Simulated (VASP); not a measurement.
# GaAs (F-43m) in VASP: vibrations by perturbation theory with LDA

Aim: the vibrations by perturbation theory of GaAs with LDA.

Program: VASP 6.6.1. These are calculated values, not measurements. Logs are shortened: lines on timing, memory, paths and dates and some standing lists are left out, and cuts for length are marked.

### 1 The cell of the first run

It takes space group F-43m (No. 216, cubic). Conventional cell: a = 5.603 Å, b = 5.603 Å, c = 5.603 Å, α = 90.00°, β = 90.00°, γ = 90.00°. Ga (site symmetry -43m) has 4 As at 2.43 Å within 3.2 Å. As (site symmetry -43m) has 4 Ga at 2.43 Å within 3.2 Å.

### 2 Vibrations by perturbation theory, LDA

Input file INCAR:

```
PREC     = Accurate       # precision mode
ENCUT    = 500            # plane-wave cutoff, eV
EDIFF    = 1E-8           # SCF threshold, eV
ISMEAR   = 0              # smearing method
SIGMA    = 0.01           # smearing width, eV
LREAL    = False          # projectors in reciprocal space
LASPH    = True           # aspherical terms in the spheres
NELM     = 120            # most SCF steps
ALGO     = Normal         # electronic algorithm
ISIF     = 2              # what is computed and relaxed
LWAVE    = False          # write WAVECAR
LCHARG   = False          # write CHGCAR
GGA      = CA             # functional
IBRION   = 8              # ionic algorithm
NSW      = 1              # ionic steps
LEPSILON = True           # dielectric tensor by DFPT
GGA_COMPAT= False
```

Input file KPOINTS:

```
regular mesh
0
Gamma
  8 8 8
```

Input file POSCAR:

```
GaAs
1.0
    0.0000000000      2.8016907960      2.8016907960
    2.8016907960      0.0000000000      2.8016907960
    2.8016907960      2.8016907960      0.0000000000
Ga As
1 1
Direct
    0.0000000000      0.0000000000      0.0000000000
    0.7500000000      0.7500000000      0.7500000000
```

Potentials or basis: VASP PAW LDA potentials, release 64 (Ga_d, As).

Command:

```sh
cat potpaw_LDA.64/Ga_d/POTCAR potpaw_LDA.64/As/POTCAR > POTCAR
mpirun -np 1 vasp_std > vasp.out
```

OUTCAR:

```text
PREC = Accurate
   ENCUT = 500
   EDIFF = 1E-8
   ISMEAR = 0
   LREAL = False
   LASPH = True
   NELM = 120
   ISIF = 2
   GGA = CA
   IBRION = 8
   NSW = 1
   LEPSILON = True

 ion  position               nearest neighbor table
   1  0.000  0.000  0.000-   2 2.43   2 2.43   2 2.43   2 2.43
   2  0.750  0.750  0.750-   1 2.43   1 2.43   1 2.43   1 2.43

  LATTYP: Found a face centered cubic cell.
 ALAT       =     5.6033815920

  Lattice vectors:

 A1 = (   0.0000000000,   2.8016907960,   2.8016907960)
 A2 = (   2.8016907960,   0.0000000000,   2.8016907960)
 A3 = (   2.8016907960,   2.8016907960,   0.0000000000)

Analysis of symmetry for initial positions (statically):
=====================================================================
 Subroutine PRICEL returns:
 Original cell was already a primitive cell.

 Routine SETGRP: Setting up the symmetry group for a
 face centered cubic supercell.

 Subroutine GETGRP returns: Found 24 space group operations
 (whereof 24 operations were pure point group operations)
 out of a pool of 48 trial point group operations.

The static configuration has the point symmetry T_d .

Analysis of symmetry for dynamics (positions and initial velocities):
=====================================================================
 Subroutine PRICEL returns:
 Original cell was already a primitive cell.

 Routine SETGRP: Setting up the symmetry group for a
 face centered cubic supercell.

 Subroutine GETGRP returns: Found 24 space group operations
 (whereof 24 operations were pure point group operations)
 out of a pool of 48 trial point group operations.

The dynamic configuration has the point symmetry T_d .

 Subroutine INISYM returns: Found 24 space group operations
 (whereof 24 operations are pure point group operations),
 and found     1 'primitive' translations

----------------------------------------------------------------------------------------

                                     Primitive cell

  volume of cell :      43.9836

  direct lattice vectors                    reciprocal lattice vectors
     0.000000000  2.801690796  2.801690796    -0.178463662  0.178463662  0.178463662
     2.801690796  0.000000000  2.801690796     0.178463662 -0.178463662  0.178463662
     2.801690796  2.801690796  0.000000000     0.178463662  0.178463662 -0.178463662

  length of vectors
     3.962189121  3.962189121  3.962189121     0.309108130  0.309108130  0.309108130

  position of ions in fractional coordinates (direct lattice)
     0.000000000  0.000000000  0.000000000
     0.750000000  0.750000000  0.750000000

  ion indices of the primitive-cell ions
   primitive index   ion index
                 1           1
                 2           2

----------------------------------------------------------------------------------------

 KPOINTS: regular mesh

Automatic generation of k-mesh.
 Grid dimensions read from file:
 generate k-points for:    8    8    8

 Generating k-lattice:

  Cartesian coordinates                     Fractional coordinates (reciprocal lattice)
    -0.022307958  0.022307958  0.022307958     0.125000000  0.000000000  0.000000000
     0.022307958 -0.022307958  0.022307958     0.000000000  0.125000000  0.000000000
[... 533 lines left out ...]
  ---------------------------------------------------
  free energy    TOTEN  =        -3.48249860 eV

  energy without entropy =       -3.48249860

------------------------ aborting loop because EDIFF is reached ----------------------------------------

--------------------------------------- Ionic step        2  -------------------------------------------

------------------------ aborting loop because EDIFF is reached ----------------------------------------

--------------------------------------- Ionic step        3  -------------------------------------------

------------------------ aborting loop because EDIFF is reached ----------------------------------------

 PIEZOELECTRIC TENSOR FIELD DIRECTION 3  (e Angst)
 -----------------------------------------------------------------------------
    -0.00049  2.67227  0.00000           (  0.00000  0.01730  0.00000)
     2.67227 -0.00049  0.00000           (  0.01730  0.00000  0.00000)
     0.00000  0.00000 -0.00101           (  0.00000  0.00000 -0.00000)

 PIEZOELECTRIC TENSOR FIELD DIRECTION 3  (C/m^2)
 -----------------------------------------------------------------------------
    -0.00018  0.97342  0.00000
     0.97342 -0.00018  0.00000
     0.00000  0.00000 -0.00037

--------------------------------------- Ionic step        4  -------------------------------------------

------------------------ aborting loop because EDIFF is reached ----------------------------------------

[... ionic steps 5 to 6 ...]

--------------------------------------- Ionic step        7  -------------------------------------------

 Free energy of the ion-electron system (eV)
  ---------------------------------------------------
  ---------------------------------------------------
  free energy    TOTEN  =        -0.04455002 eV

  energy without entropy =       -0.04455002

------------------------ aborting loop because EDIFF is reached ----------------------------------------

 INTERNAL STRAIN TENSOR  FOR ION    2  DIRECTION 1   (eV/Angst):
 -----------------------------------------------------------------------------
    -0.01137  0.00000  0.00000
     0.00000  0.00771  7.40447
     0.00000  7.40447  0.00771

 MACROSCOPIC STATIC DIELECTRIC TENSOR (including local field effects in DFT)
 ------------------------------------------------------
          28.699065    -0.000000     0.000000
          -0.000000    28.699065    -0.000000
           0.000000    -0.000000    28.699065
 ------------------------------------------------------

 PIEZOELECTRIC TENSOR (including local field effects)  for field in x, y, z        (e  Angst)
          XX          YY          ZZ          XY          YZ          ZX
  --------------------------------------------------------------------------------
  x    -0.00000    -0.00000     0.00000     0.00000     2.68206     0.00000
  y    -0.00000    -0.00000     0.00000     0.00000     0.00000     2.68206
  z     0.00000     0.00000     0.00000     2.68206     0.00000     0.00000

 PIEZOELECTRIC TENSOR (including local field effects)  for field in x, y, z        (C/m^2)
          XX          YY          ZZ          XY          YZ          ZX
  --------------------------------------------------------------------------------
  x    -0.00000    -0.00000     0.00000     0.00000     0.97699     0.00000
  y    -0.00000    -0.00000     0.00000     0.00000     0.00000     0.97699
  z     0.00000     0.00000     0.00000     0.97699     0.00000     0.00000

 BORN EFFECTIVE CHARGES (including local field effects) (in |e|, cummulative output)
 ---------------------------------------------------------------------------------
 ion    1
    1     2.22004    -0.00000    -0.00000
    2    -0.00000     2.22004    -0.00000
    3     0.00000     0.00000     2.22004
 ion    2
    1    -2.22004     0.00000     0.00000
    2     0.00000    -2.22004     0.00000
    3    -0.00000     0.00000    -2.22004

 INTERNAL STRAIN TENSOR FOR ION    2 for displacements in x,y,z  (eV/Angst):
          X           Y           Z          XY          YZ          ZX
  --------------------------------------------------------------------------------
  x    -0.00000     0.00000     0.00000     0.00000     7.40447     0.00000
  y     0.00000     0.00000     0.00000     0.00000     0.00000     7.40447
  z     0.00000     0.00000    -0.00000     7.40447     0.00000     0.00000

 SECOND DERIVATIVES (NOT SYMMETRIZED)
 ------------------------------------
               1X          1Y          1Z          2X          2Y          2Z
  1X    -9.788133    0.000000    0.000000    9.788133    0.000000    0.000000
  1Y     0.000000   -9.788133    0.000000    0.000000    9.788133    0.000000
  1Z     0.000000    0.000000   -9.788133    0.000000    0.000000    9.788133
  2X     9.731890    0.000000    0.000000   -9.731890    0.000000    0.000000
  2Y     0.000000    9.731890    0.000000    0.000000   -9.731890    0.000000
  2Z     0.000000    0.000000    9.731890    0.000000    0.000000   -9.731890

 Eigenvectors and eigenvalues of the dynamical matrix
 ----------------------------------------------------

   1 f  =    8.127516 THz    51.066688 2PiTHz  271.104748 cm-1    33.612690 meV
             X         Y         Z           dx          dy          dz
      0.000000  0.000000  0.000000     0.720701    0.000000    0.000000
      4.202536  4.202536  4.202536    -0.693246    0.000000    0.000000
[... 21 lines left out ...]
   6 f/i=    0.011700 THz     0.073514 2PiTHz    0.390273 cm-1     0.048388 meV
             X         Y         Z           dx          dy          dz
      0.000000  0.000000  0.000000    -0.293734   -0.431291   -0.456397
      4.202536  4.202536  4.202536    -0.305367   -0.448372   -0.474472

--------------------------------------------------------------------------------------------------------

 MACROSCOPIC STATIC DIELECTRIC TENSOR IONIC CONTRIBUTION
 ------------------------------------------------------
           2.077511    -0.000000     0.000000
          -0.000000     2.077511    -0.000000
           0.000000    -0.000000     2.077511
 ------------------------------------------------------

 ELASTIC MODULI CONTR FROM IONIC RELAXATION (kBar)
 Direction    XX          YY          ZZ          XY          YZ          ZX
 --------------------------------------------------------------------------------
 XX          -0.0000     -0.0000      0.0000     -0.0000      0.0000     -0.0000
 YY          -0.0000     -0.0000     -0.0000     -0.0000     -0.0000     -0.0000
 ZZ           0.0000     -0.0000     -0.0000      0.0000     -0.0000     -0.0000
 XY          -0.0000     -0.0000      0.0000   -202.7793      0.0000      0.0000
 YZ           0.0000     -0.0000     -0.0000      0.0000   -202.7793      0.0000
 ZX          -0.0000     -0.0000     -0.0000      0.0000      0.0000   -202.7793
 --------------------------------------------------------------------------------

 PIEZOELECTRIC TENSOR IONIC CONTR  for field in x, y, z        (C/m^2)
          XX          YY          ZZ          XY          YZ          ZX
  --------------------------------------------------------------------------------
  x     0.00000    -0.00000    -0.00000     0.00000    -0.61074     0.00000
  y    -0.00000    -0.00000    -0.00000     0.00000     0.00000    -0.61074
  z    -0.00000    -0.00000     0.00000    -0.61074    -0.00000     0.00000
```

Wall time 7.6 min (1 thread of Intel Xeon (Emerald Rapids), shared host); peak memory 0.27 GiB.

Results:

```
Electronic dielectric tensor (diagonal)                 : 28.70
Born charges (mean of the diagonal)                     : Ga +2.22; As -2.22 e
Highest phonon frequency at Γ, LO-TO splitting left out : 271 cm⁻¹
```

Phonon frequencies in cm⁻¹ (negative: imaginary):
```
              q point        frequencies
(0.000, 0.000, 0.000)  0 0 0 271 271 271
```

Electronic dielectric tensor:
```
28.70  0.00  0.00
 0.00 28.70  0.00
 0.00  0.00 28.70
```

Born effective charge tensors (e):
atom 1, Ga
```
2.22 0.00 0.00
0.00 2.22 0.00
0.00 0.00 2.22
```
atom 2, As
```
-2.22  0.00  0.00
 0.00 -2.22  0.00
 0.00  0.00 -2.22
```
